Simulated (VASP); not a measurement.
The system is Fe.

```
CELL_PARAMETERS angstrom
0.00000 2.51451 2.51451
2.51451 0.00000 2.51451
2.51451 2.51451 0.00000
ATOMIC_POSITIONS crystal
Fe 0.12500 0.12500 0.12500
Fe 0.87500 0.87500 0.87500
```

- Program: VASP 6.6.1
- Task: relaxation of cell and atoms
- Functional: PBEsol
- Potentials or basis: VASP PAW PBE potentials, release 64 (Fe)
- Cutoff: 600 eV
- k mesh: 11 × 11 × 11
- Occupations: fermi-dirac, width 0.1 eV
- Spin: no spin polarisation

At the start: pressure -18.1 GPa; volume 15.90 Å³/atom.

**Question.** Where does the relaxation end?

**Answer.** Over 4 steps the energy falls by 139.0 meV/atom and the volume is 13.74 Å³/atom (-13.6 %); space group Fd-3m (No. 227, to 0.05 Å).

Step by step:
```tsv
step	energy change (eV)	largest force (eV/Å)	pressure (GPa)	volume (Å³)
1	0.0000	0.0000	-18.06	31.80
2	-0.0264	0.0000	27.83	24.24
3	-0.2780	0.0000	-0.54	27.55
4	-0.2781	0.0000	0.00	27.47
```

Final structure:
```yaml
crystal:
  lattice:
    - [0.00000, 2.39493, 2.39493]
    - [2.39493, 0.00000, 2.39493]
    - [2.39493, 2.39493, 0.00000]
  atoms:
    - { symbol: Fe, position: [0.12500, 0.12500, 0.12500] }
    - { symbol: Fe, position: [0.87500, 0.87500, 0.87500] }
```

Caveat: the PAW data sets were made with another functional, which shifts forces and pressure a little; the run has no spin polarisation.

Run time: the PBEsol cell relaxation behind this (2 atoms in its input) took 48 s of wall time on one MPI rank of AMD EPYC 9R14 (Zen 4). Command: `mpirun -np 1 vasp_std > vasp.out`. The host was shared with other jobs.
